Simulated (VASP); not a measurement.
# TiC (zincblende type) (I-4m2) in VASP: electric field gradients with PBE

Aim: the electric field gradients of TiC (zincblende type) with PBE.

All numbers are computed with VASP 6.6.1; they aren't measurements. Logs are shortened: lines on timing, memory, paths and dates and some standing lists are left out, and cuts for length are marked.

### 1 The cell of the first run

The structure is tetragonal, space group I-4m2 (No. 119). Conventional cell: a = 3.395 Å, b = 3.395 Å, c = 4.586 Å, α = 90.00°, β = 90.00°, γ = 90.00°. Ti (site symmetry -4m2) has 4 C at 2.05 Å within 2.7 Å. Within 2.7 Å of C (site symmetry -4m2) lie 4 Ti at 2.05 Å.

### 2 Electric field gradients, PBE (z stretched by -3 % at fixed volume)

Contents of INCAR:

```
ALGO     = Normal         # electronic algorithm
EDIFF    = 1E-8           # SCF threshold, eV
ENCUT    = 520            # plane-wave cutoff, eV
GGA      = PE             # functional
ISIF     = 2              # what is computed and relaxed
ISMEAR   = -1             # smearing method
LASPH    = True           # aspherical terms in the spheres
LCHARG   = False          # write CHGCAR
LEFG     = True         
LREAL    = False          # projectors in reciprocal space
LWAVE    = False          # write WAVECAR
NBANDS   = 15             # bands
NELM     = 60             # most SCF steps
PREC     = Accurate       # precision mode
SIGMA    = 0.05           # smearing width, eV
```

Contents of KPOINTS:

```
k-points
0
Gamma
  15 15 15
```

Contents of POSCAR:

```
TiC
1.0
    0.0000000000      2.4004076623      2.2932035521
    2.4004076623      0.0000000000      2.2932035521
    2.4004076623      2.4004076623      0.0000000000
Ti C
1 1
Direct
    0.0000000000      0.0000000000      0.0000000000
    0.2500000000      0.2500000000      0.2500000000
```

Potentials or basis: VASP PAW PBE potentials, release 64 (Ti_sv, C).

Started as:

```console
> cat potpaw_PBE.64/Ti_sv/POTCAR potpaw_PBE.64/C/POTCAR > POTCAR
> mpirun -np 1 vasp_std > vasp.out
```

OUTCAR:

```text
EDIFF = 1E-8
   ENCUT = 520
   GGA = PE
   ISIF = 2
   ISMEAR = -1
   LASPH = True
   LREAL = False
   NELM = 60
   PREC = Accurate

 ion  position               nearest neighbor table
   1  0.000  0.000  0.000-   2 2.05   2 2.05   2 2.05   2 2.05
   2  0.250  0.250  0.250-   1 2.05   1 2.05   1 2.05   1 2.05

  LATTYP: Found a body centered tetragonal cell.
 ALAT       =     3.3946890712
 C/A-ratio  =     1.3510536629

  Lattice vectors:

 A1 = (   0.0000000000,  -2.4004076623,  -2.2932035521)
 A2 = (   0.0000000000,   2.4004076623,  -2.2932035521)
 A3 = (   2.4004076623,   0.0000000000,   2.2932035521)

Analysis of symmetry for initial positions (statically):
=====================================================================
 Subroutine PRICEL returns:
 Original cell was already a primitive cell.

 Routine SETGRP: Setting up the symmetry group for a
 body centered tetragonal supercell.

 Subroutine GETGRP returns: Found  8 space group operations
 (whereof  8 operations were pure point group operations)
 out of a pool of 16 trial point group operations.

The static configuration has the point symmetry D_2d.

Analysis of symmetry for dynamics (positions and initial velocities):
=====================================================================
 Subroutine PRICEL returns:
 Original cell was already a primitive cell.

 Routine SETGRP: Setting up the symmetry group for a
 body centered tetragonal supercell.

 Subroutine GETGRP returns: Found  8 space group operations
 (whereof  8 operations were pure point group operations)
 out of a pool of 16 trial point group operations.

The dynamic configuration has the point symmetry D_2d.

 Subroutine INISYM returns: Found  8 space group operations
 (whereof  8 operations are pure point group operations),
 and found     1 'primitive' translations

----------------------------------------------------------------------------------------

                                     Primitive cell

  volume of cell :      26.4267

  direct lattice vectors                    reciprocal lattice vectors
     0.000000000  2.400407662  2.293203552    -0.208297952  0.208297952  0.218035595
     2.400407662  0.000000000  2.293203552     0.208297952 -0.208297952  0.218035595
     2.400407662  2.400407662  0.000000000     0.208297952  0.208297952 -0.218035595

  length of vectors
     3.319749912  3.319749912  3.394689071     0.366490920  0.366490920  0.366490920

  position of ions in fractional coordinates (direct lattice)
     0.000000000  0.000000000  0.000000000
     0.250000000  0.250000000  0.250000000

  ion indices of the primitive-cell ions
   primitive index   ion index
                 1           1
                 2           2

----------------------------------------------------------------------------------------

 KPOINTS: k-points

Automatic generation of k-mesh.
 Grid dimensions read from file:
 generate k-points for:   15   15   15

 Generating k-lattice:

  Cartesian coordinates                     Fractional coordinates (reciprocal lattice)
    -0.013886530  0.013886530  0.014535706     0.066666667  0.000000000  0.000000000
     0.013886530 -0.013886530  0.014535706     0.000000000  0.066666667  0.000000000
     0.013886530  0.013886530 -0.014535706     0.000000000  0.000000000  0.066666667

  Length of vectors
     0.024432728  0.024432728  0.024432728

  Shift w.r.t. Gamma in fractional coordinates (k-lattice)
     0.000000000  0.000000000  0.000000000

 Subroutine IBZKPT returns following result:
 ===========================================

 Found    288 irreducible k-points:

 Following reciprocal coordinates:
            Coordinates               Weight
  0.000000  0.000000  0.000000      1.000000
  0.066667  0.000000  0.000000      8.000000
  0.133333 -0.000000  0.000000      8.000000
  0.200000  0.000000  0.000000      8.000000
  0.266667 -0.000000  0.000000      8.000000
  0.333333  0.000000  0.000000      8.000000
[... 16 lines left out ...]
  0.133333  0.133333  0.000000      2.000000
  0.200000  0.133333  0.000000      8.000000
 [... further k-points ...]
   k-points           NKPTS =    288   k-points in BZ     NKDIM =    288   number of bands    NBANDS=     15
   number of dos      NEDOS =    301   number of ions     NIONS =      2
   total plane-waves  NPLWV =  21952
   dimension x,y,z NGX =    28 NGY =   28 NGZ =   28
   dimension x,y,z NGXF=    56 NGYF=   56 NGZF=   56
   ions per type =               1   1
   NGX,Y,Z   is equivalent  to a cutoff of  14.02, 14.02, 13.71 a.u.
   NGXF,Y,Z  is equivalent  to a cutoff of  28.04, 28.04, 27.42 a.u.
 SYSTEM =  unknown system
   PREC   = accura    normal or accurate (medium, high low for compatibility)
   ISTART =      0    job   : 0-new  1-cont  2-samecut
   ICHARG =      2    charge: 1-file 2-atom 10-const
   ISPIN  =      1    spin polarized calculation?
   LNONCOLLINEAR =      F non collinear calculations
   LSORBIT =      F    spin-orbit coupling
   LASPH  =      T    aspherical Exc in radial PAW
   ENCUT  =  520.0 eV  38.22 Ry    6.18 a.u.   6.17  6.17  6.31*2*pi/ulx,y,z
   NELM   =     60;   NELMIN=  2; NELMDL= -5     # of ELM steps
   EDIFF  = 0.1E-07   stopping-criterion for ELM
   LREAL  =      F    real-space projection
   EDIFFG = 0.1E-06   stopping-criterion for IOM
   NSW    =      0    number of steps for IOM
   IBRION =     -1    ionic relax: 0-MD 1-quasi-New 2-CG
   NFREE  =      0    steps in history (QN), initial steepest desc. (CG)
   ISIF   =      2    stress and relaxation
   ISYM   =      2    0-nonsym 1-usesym 2-fastsym
   POTIM  = 0.5000    time-step for ionic-motion
   TEBEG  =    0.0;   TEEND  =   0.0 temperature during run
   PSTRESS=    0.0 pullay stress
   NELECT =      16.0000    total number of electrons
   NUPDOWN=      -1.0000    fix difference up-down
   EMIN   =  10.00;   EMAX   =-10.00  energy-range for DOS
   EFERMI =   0.00;   METHOD = LEGACY
   ISMEAR =    -1;   SIGMA  =   0.05  broadening in eV -4-tet -1-fermi 0-gaus
   EFERMI_NEDOS =   21; number of points for ismear=-14 and -15
   IALGO  =     38    algorithm
   IMIX   =      4    mixing-type and parameters
     AMIX     =   0.40;   BMIX     =  1.00
     AMIX_MAG =   1.60;   BMIX_MAG =  1.00
  volume/ion in A,a.u.               =      13.21        89.17
  Fermi-wavevector in a.u.,A,eV,Ry     =   1.384950  2.617175 26.097134  1.918085
  Thomas-Fermi vector in A             =   2.509406
   LORBIT       =      0    0 simple, 1 ext, 2 COOP (PROOUT), +10 PAW based schemes
   GGA     = PE    functional components
   LHFCALC =     F    Hartree Fock is set to
   AEXX    =    0.0000 exact exchange contribution
   IVDW    =     0    specifies the selected vdW correction
   LEPSILON=     F    determine dielectric tensor
   LRPA    =     F    only Hartree local field effects (RPA)
 non-spin polarized calculation
  energy-cutoff  :      520.00
  volume of cell :       26.43
 maximum number of plane-waves:       726
 NGX is ok and might be reduce to    28

 number of electron      16.0000004 magnetization

 Free energy of the ion-electron system (eV)
  ---------------------------------------------------
  ext. energy  EPLUGINS =         0.00000000
  ---------------------------------------------------
  free energy    TOTEN  =       -17.35592107 eV

  energy without entropy =      -17.35574636  energy(sigma->0) =      -17.35583371

 E-fermi :   6.0944     XC(G=0): -11.0663

 val. band max:        5.8840718250   @ k =   0.4667   0.0000   0.4667
 cond. band min:       6.3439254516   @ k =  -0.2000   0.4667   0.3333
 fundamental gap:      0.4598536266
 Fermi energy:         6.0943532957

 k-point     1 :       0.0000    0.0000    0.0000
  band No.  band energies     occupation
      1     -50.3757      2.00000
      2     -26.5413      2.00000
      3     -26.5296      2.00000
      4     -26.5296      2.00000
      5      -4.4798      2.00000
      6       3.8628      2.00000
      7       3.8628      2.00000
      8       3.9680      2.00000
      9       8.0123      0.00000
     10       8.2636      0.00000
     11      11.6738      0.00000
     12      13.5697      0.00000
     13      13.5697      0.00000
     14      13.8206      0.00000
     15      20.9665      0.00000

 k-point     2 :       0.0667    0.0000    0.0000
  band No.  band energies     occupation
      1     -50.3746      2.00000
      2     -26.5472      2.00000
      3     -26.5346      2.00000
      4     -26.5313      2.00000
      5      -4.4140      2.00000
      6       3.8034      2.00000
      7       3.8914      2.00000
      8       3.9805      2.00000
      9       7.9917      0.00000
     10       8.2350      0.00000
     11      11.8325      0.00000
     12      13.4569      0.00000
     13      13.5453      0.00000
     14      13.7545      0.00000
     15      20.5125      0.00000

 k-point     3 :       0.1333   -0.0000    0.0000
  band No.  band energies     occupation
      1     -50.3716      2.00000
      2     -26.5720      2.00000
      3     -26.5402      2.00000
      4     -26.5360      2.00000
      5      -4.2248      2.00000
      6       3.6059      2.00000
      7       3.9685      2.00000
      8       4.0655      2.00000
      9       7.9504      0.00000
     10       8.1677      0.00000
     11      12.1292      0.00000
     12      13.2296      0.00000
     13      13.4544      0.00000
     14      13.6036      0.00000
     15      19.4099      0.00000
[... 343 lines left out ...]
 k-point    23 :       0.1333    0.1333    0.0000
  band No.  band energies     occupation
      1     -50.3698      2.00000
      2     -26.5782      2.00000
      3     -26.5448      2.00000
      4     -26.5448      2.00000
      5      -4.1245      2.00000
      6       3.4985      2.00000
      7       4.0413      2.00000
      8       4.0413      2.00000
      9       7.9091      0.00000
     10       8.1547      0.00000
     11      12.5013      0.00000
     12      13.1410      0.00000
     13      13.1410      0.00000
     14      13.6653      0.00000
     15      19.9061      0.00000

 k-point    24 :       0.2000    0.1333    0.0000
  band No.  band energies     occupation
      1     -50.3663      2.00000
      2     -26.6038      2.00000
      3     -26.5527      2.00000
      4     -26.5511      2.00000
      5      -3.9049      2.00000
      6       3.2792      2.00000
      7       4.1470      2.00000
      8       4.1536      2.00000
      9       7.7518      0.00000
     10       8.2180      0.00000
     11      12.4561      0.00000
     12      12.8782      0.00000
     13      13.1549      0.00000
     14      13.6461      0.00000
     15      19.1152      0.00000

 [... further k-points ...]

------------------------ aborting loop because EDIFF is reached ----------------------------------------

  FORCE on cell =-STRESS in cart. coord.  units (eV):
  Direction    XX          YY          ZZ          XY          YZ          ZX
  --------------------------------------------------------------------------------------
  -------------------------------------------------------------------------------------
  Total       -0.0826776     -0.0826776      0.1274542      0.0000000      0.0000000     -0.0000000
  in kB       -5.0125155     -5.0125155      7.7271965      0.0000000      0.0000000     -0.0000000
  external PRESSURE =      -0.7659448 kB  Pullay stress =       0.0000000 kB

 VOLUME and BASIS-vectors are now :
 -----------------------------------------------------------------------------
  energy-cutoff  :      520.00
  volume of cell :       26.43
      direct lattice vectors                 reciprocal lattice vectors
     0.000000000  2.400407662  2.293203552    -0.208297952  0.208297952  0.218035595
     2.400407662  0.000000000  2.293203552     0.208297952 -0.208297952  0.218035595
     2.400407662  2.400407662  0.000000000     0.208297952  0.208297952 -0.218035595

 POSITION                                       TOTAL-FORCE (eV/Angst)
 -----------------------------------------------------------------------------------
      0.00000      0.00000      0.00000        -0.000000     -0.000000     -0.000000
      1.20020      1.20020      1.14660         0.000000      0.000000      0.000000
 -----------------------------------------------------------------------------------
    total drift:                                0.000001      0.000001      0.000000

  FREE ENERGIE OF THE ION-ELECTRON SYSTEM (eV)
  ---------------------------------------------------
  free  energy   TOTEN  =       -17.3559210655 eV

  energy  without entropy=      -17.3557463628  energy(sigma->0) =      -17.35583371

 Electric field gradients (V/A^2)
---------------------------------------------------------------------
 ion       V_xx      V_yy      V_zz      V_xy      V_xz      V_yz
---------------------------------------------------------------------
   1      -4.573    -4.573     9.145     0.000    -0.001    -0.001
   2      -1.072    -1.072     2.145    -0.000    -0.000    -0.000
---------------------------------------------------------------------

 Electric field gradients after diagonalization (V/A^2)
 (convention: |V_zz| > |V_xx| > |V_yy|)
----------------------------------------------------------------------
 ion       V_xx      V_yy      V_zz     asymmetry (V_yy - V_xx)/ V_zz
----------------------------------------------------------------------
   1      -4.573    -4.572     9.145       0.000
   2      -1.072    -1.072     2.145       0.000
----------------------------------------------------------------------

           NMR quadrupolar parameters

 Cq : quadrupolar parameter    Cq=e*Q*V_zz/h
 eta: asymmetry parameters     (V_yy - V_xx)/ V_zz
 Q  : nuclear electric quadrupole moment in mb (millibarn)
----------------------------------------------------------------------
 ion       Cq(MHz)       eta       Q (mb)
----------------------------------------------------------------------
   1       0.022       0.000       1.000
   2       0.005       0.000       1.000
----------------------------------------------------------------------
```

Wall time 3.4 min (1 thread of Intel Xeon Platinum 8259CL at 2.50GHz (Skylake/Cascade Lake), shared host); peak memory 0.24 GiB.

Results:

| Item | Value |
| --- | --- |
| Free energy | -17.3559 eV |
| Pressure | -0.1 GPa |
| Band gap on the k mesh | 0.46 eV (least direct gap 0.50 eV) |
| Largest electric field gradient by atom | Ti +9.1; C +2.1 V/Å² |

Stress tensor (GPa, compression positive):
```
-0.50  0.00  0.00
 0.00 -0.50  0.00
 0.00  0.00  0.77
```

Electric field gradients, principal values (V/Å²):
| atom | least | middle | greatest (by size) |
| --- | --- | --- | --- |
| 1 Ti | -4.572 | -4.573 | 9.145 |
| 2 C | -1.072 | -1.072 | 2.145 |

Caveat: without QUAD_EFG the Cq values of the log hold for a quadrupole moment of 1 mb, not for the nuclei. A k mesh can miss the band edges.
